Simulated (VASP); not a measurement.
# LiSe6 (Im-3m) in VASP: relaxation of cell and atoms with PBE

Aim: the relaxation of cell and atoms of LiSe6 with PBE.

Program: VASP 6.6.1. These are calculated values, not measurements. Logs are shortened: lines on timing, memory, paths and dates and some standing lists are left out, and cuts for length are marked.

## (1) The cell of the first run

It takes space group Im-3m (No. 229, cubic). Conventional cell: a = 7.337 Å, b = 7.337 Å, c = 7.337 Å, α = 90.00°, β = 90.00°, γ = 90.00°. Li (site symmetry m-3m) has 6 Se at 2.55 Å within 3.4 Å. Se (site symmetry 4mm) has 1 Se at 2.23 Å and 1 Li at 2.55 Å within 2.9 Å.

The cell was generated, and may not be a known phase.

## (2) Relaxation of cell and atoms, PBE

The input, INCAR:

```
PREC     = Accurate       # precision mode
ENCUT    = 600            # plane-wave cutoff, eV
EDIFF    = 1E-6           # SCF threshold, eV
ISMEAR   = 0              # smearing method
SIGMA    = 0.1            # smearing width, eV
LREAL    = F              # projectors in reciprocal space
LASPH    = T              # aspherical terms in the spheres
NELM     = 100            # most SCF steps
ALGO     = Normal         # electronic algorithm
ISIF     = 3              # what is computed and relaxed
LWAVE    = F              # write WAVECAR
LCHARG   = F              # write CHGCAR
GGA      = PE             # functional
IBRION   = 2              # ionic algorithm
NSW      = 100            # ionic steps
EDIFFG   = -0.01          # ionic threshold
```

The input, KPOINTS:

```
regular mesh
0
Gamma
  8 8 8
```

The input, POSCAR:

```
LiSe6
1.0
   -3.6683713564      3.6683713564      3.6683713564
    3.6683713564     -3.6683713564      3.6683713564
    3.6683713564      3.6683713564     -3.6683713564
Li Se
1 6
Direct
    0.0000000000      0.0000000000      0.0000000000
    0.0000000000      0.6519914861      0.6519914861
    0.0000000000      0.3480085139      0.3480085139
    0.6519914861      0.0000000000      0.6519914861
    0.3480085139      0.0000000000      0.3480085139
    0.6519914861      0.6519914861      0.0000000000
    0.3480085139      0.3480085139      0.0000000000
```

Potentials or basis: VASP PAW PBE potentials, release 64 (Li_sv, Se).

Launch:

```
cat potpaw_PBE.64/Li_sv/POTCAR potpaw_PBE.64/Se/POTCAR > POTCAR
mpirun -np 1 vasp_std > vasp.out
```

OUTCAR:

```text
PREC = Accurate
   ENCUT = 600
   EDIFF = 1E-6
   ISMEAR = 0
   LREAL = F
   LASPH = T
   NELM = 100
   ISIF = 3
   GGA = PE
   IBRION = 2
   NSW = 100
   EDIFFG = -0.01

 ion  position               nearest neighbor table
   1  0.000  0.000  0.000-   2 2.55   3 2.55   4 2.55   5 2.55   6 2.55   7 2.55
   2  0.000  0.652  0.652-   3 2.23   1 2.55
   3  0.000  0.348  0.348-   2 2.23   1 2.55
   4  0.652  0.000  0.652-   5 2.23   1 2.55
   5  0.348  0.000  0.348-   4 2.23   1 2.55
   6  0.652  0.652  0.000-   7 2.23   1 2.55
   7  0.348  0.348  0.000-   6 2.23   1 2.55

  LATTYP: Found a body centered cubic cell.
 ALAT       =     7.3367427128

  Lattice vectors:

 A1 = (  -3.6683713564,   3.6683713564,   3.6683713564)
 A2 = (   3.6683713564,  -3.6683713564,   3.6683713564)
 A3 = (   3.6683713564,   3.6683713564,  -3.6683713564)

Analysis of symmetry for initial positions (statically):
=====================================================================
 Subroutine PRICEL returns:
 Original cell was already a primitive cell.

 Routine SETGRP: Setting up the symmetry group for a
 body centered cubic supercell.

 Subroutine GETGRP returns: Found 48 space group operations
 (whereof 48 operations were pure point group operations)
 out of a pool of 48 trial point group operations.

The static configuration has the point symmetry O_h .

Analysis of symmetry for dynamics (positions and initial velocities):
=====================================================================
 Subroutine PRICEL returns:
 Original cell was already a primitive cell.

 Routine SETGRP: Setting up the symmetry group for a
 body centered cubic supercell.

 Subroutine GETGRP returns: Found 48 space group operations
 (whereof 48 operations were pure point group operations)
 out of a pool of 48 trial point group operations.

The dynamic configuration has the point symmetry O_h .

 Subroutine INISYM returns: Found 48 space group operations
 (whereof 48 operations are pure point group operations),
 and found     1 'primitive' translations

----------------------------------------------------------------------------------------

                                     Primitive cell
[... 103 lines left out ...]
   EDIFFG = -.1E-01   stopping-criterion for IOM
   NSW    =    100    number of steps for IOM
   IBRION =      2    ionic relax: 0-MD 1-quasi-New 2-CG
   NFREE  =      1    steps in history (QN), initial steepest desc. (CG)
   ISIF   =      3    stress and relaxation
   ISYM   =      2    0-nonsym 1-usesym 2-fastsym
   POTIM  = 0.5000    time-step for ionic-motion
   TEBEG  =    0.0;   TEEND  =   0.0 temperature during run
   PSTRESS=    0.0 pullay stress
   NELECT =      39.0000    total number of electrons
   NUPDOWN=      -1.0000    fix difference up-down
   EMIN   =  10.00;   EMAX   =-10.00  energy-range for DOS
   EFERMI =   0.00;   METHOD = LEGACY
   ISMEAR =     0;   SIGMA  =   0.10  broadening in eV -4-tet -1-fermi 0-gaus
   EFERMI_NEDOS =   21; number of points for ismear=-14 and -15
   IALGO  =     38    algorithm
   IMIX   =      4    mixing-type and parameters
     AMIX     =   0.40;   BMIX     =  1.00
     AMIX_MAG =   1.60;   BMIX_MAG =  1.00
  volume/ion in A,a.u.               =      28.21       190.36
  Fermi-wavevector in a.u.,A,eV,Ry     =   0.953388  1.801642 12.367001  0.908949
  Thomas-Fermi vector in A             =   2.082039
   LORBIT       =      0    0 simple, 1 ext, 2 COOP (PROOUT), +10 PAW based schemes
   GGA     = PE    functional components
   LHFCALC =     F    Hartree Fock is set to
   AEXX    =    0.0000 exact exchange contribution
   IVDW    =     0    specifies the selected vdW correction
   LEPSILON=     F    determine dielectric tensor
   LRPA    =     F    only Hartree local field effects (RPA)
 conjugate gradient relaxation of ions
 non-spin polarized calculation
 Gauss-broadening in eV      SIGMA  =   0.10
  energy-cutoff  :      600.00
  volume of cell :      197.46
 maximum number of plane-waves:      6620
 NGX is ok and might be reduce to    54

 number of electron      38.9999993 magnetization

 Free energy of the ion-electron system (eV)
  ---------------------------------------------------
  ext. energy  EPLUGINS =         0.00000000
  ---------------------------------------------------
  free energy    TOTEN  =       -20.69688265 eV

  energy without entropy =      -20.64612322  energy(sigma->0) =      -20.67150294

 E-fermi :   1.5716     XC(G=0):  -8.3739

 val. band max:        1.5619573489   @ k =  -0.2500   0.2500   0.2500
 cond. band min:       1.5749839995   @ k =  -0.3750   0.3750   0.1250
 fundamental gap:      0.0130266505
 Fermi energy:         1.5715988888

 k-point     1 :       0.0000    0.0000    0.0000
  band No.  band energies     occupation
      1     -45.5451      2.00000
      2     -13.3570      2.00000
      3     -12.6659      2.00000
      4     -12.6659      2.00000
      5      -9.5174      2.00000
      6      -9.5174      2.00000
[... 613 lines left out ...]
     22       2.3186      0.00000
     23       3.3121      0.00000

 [... further k-points ...]

------------------------ aborting loop because EDIFF is reached ----------------------------------------

  FORCE on cell =-STRESS in cart. coord.  units (eV):
  Direction    XX          YY          ZZ          XY          YZ          ZX
  --------------------------------------------------------------------------------------
  -------------------------------------------------------------------------------------
  Total        0.0643273      0.0643273      0.0643273     -0.0000000      0.0000000     -0.0000000
  in kB        0.5219462      0.5219462      0.5219462     -0.0000000      0.0000000     -0.0000000
  external PRESSURE =       0.5219462 kB  Pullay stress =       0.0000000 kB

 VOLUME and BASIS-vectors are now :
 -----------------------------------------------------------------------------
  energy-cutoff  :      600.00
  volume of cell :      197.46
      direct lattice vectors                 reciprocal lattice vectors
    -3.668371356  3.668371356  3.668371356     0.000000000  0.136300268  0.136300268
     3.668371356 -3.668371356  3.668371356     0.136300268  0.000000000  0.136300268
     3.668371356  3.668371356 -3.668371356     0.136300268  0.136300268  0.000000000

 POSITION                                       TOTAL-FORCE (eV/Angst)
 -----------------------------------------------------------------------------------
      0.00000      0.00000      0.00000         0.000000      0.000000     -0.000000
      4.78349      0.00000      0.00000         0.005886      0.000000     -0.000000
      2.55325      0.00000      0.00000        -0.005886      0.000000     -0.000000
      0.00000      4.78349      0.00000         0.000000      0.005886     -0.000000
      0.00000      2.55325      0.00000         0.000000     -0.005886     -0.000000
      0.00000      0.00000      4.78349         0.000000     -0.000000      0.005886
      0.00000      0.00000      2.55325         0.000000      0.000000     -0.005886
 -----------------------------------------------------------------------------------
    total drift:                               -0.000000     -0.000000      0.000000

  FREE ENERGIE OF THE ION-ELECTRON SYSTEM (eV)
  ---------------------------------------------------
  free  energy   TOTEN  =       -20.6968826491 eV

  energy  without entropy=      -20.6461232217  energy(sigma->0) =      -20.67150294

 reached required accuracy - stopping structural energy minimisation
```

CONTCAR:

```text
LiSe6
   1.00000000000000
    -3.6683713563999998    3.6683713563999998    3.6683713563999998
     3.6683713563999998   -3.6683713563999998    3.6683713563999998
     3.6683713563999998    3.6683713563999998   -3.6683713563999998
  Li              Se
     1     6
Direct
     0.0000000000000000    0.0000000000000000    0.0000000000000000
     0.0000000000000000    0.6519914861000018    0.6519914861000018
     0.0000000000000000    0.3480085138999982    0.3480085138999982
     0.6519914861000018    0.0000000000000000    0.6519914861000018
     0.3480085138999982    0.0000000000000000    0.3480085138999982
     0.6519914861000018    0.6519914861000018    0.0000000000000000
     0.3480085138999982    0.3480085138999982    0.0000000000000000

  0.00000000E+00  0.00000000E+00  0.00000000E+00
  0.00000000E+00  0.00000000E+00  0.00000000E+00
  0.00000000E+00  0.00000000E+00  0.00000000E+00
  0.00000000E+00  0.00000000E+00  0.00000000E+00
  0.00000000E+00  0.00000000E+00  0.00000000E+00
  0.00000000E+00  0.00000000E+00  0.00000000E+00
  0.00000000E+00  0.00000000E+00  0.00000000E+00
```

Run time: 3.2 min. Hardware: 1 thread of Intel Xeon 8481C, shared host; peak memory 0.46 GiB.

What came out:

```yaml
Free_energy: -20.6969 eV
Pressure_after_relaxing: 0.1 GPa
Largest_force_after_relaxing: 0.006 eV/Å
Band_gap_on_the_k_mesh: zero (an odd number of electrons rules out a gap without spin polarisation)
```

Forces in eV/Å, atoms in the order of the input:
```
Li   0.000  0.000  0.000
Se   0.006  0.000  0.000
Se  -0.006  0.000  0.000
Se   0.000  0.006  0.000
Se   0.000 -0.006  0.000
Se   0.000  0.000  0.006
Se   0.000  0.000 -0.006
```

Final structure:
```
Li Se
1.0
    -3.66837    3.66837    3.66837
     3.66837   -3.66837    3.66837
     3.66837    3.66837   -3.66837
Li Se
1 6
Cartesian
  0.0000 0.0000 0.0000
  4.7835 0.0000 0.0000
  2.5532 0.0000 0.0000
  0.0000 4.7835 0.0000
  0.0000 2.5532 0.0000
  0.0000 0.0000 4.7835
  0.0000 0.0000 2.5532
```

Caveat: the cutoff is under 1.25 times the usual one of these potentials, so pressure, stress and relaxed cells hold a basis-set (Pulay) error; the relaxation stopped at its first step, so nothing moved; the highest band is partly filled, so the run has too few bands; an odd number of electrons without spin polarisation forces a metal; a magnetic or distorted state may lie lower.
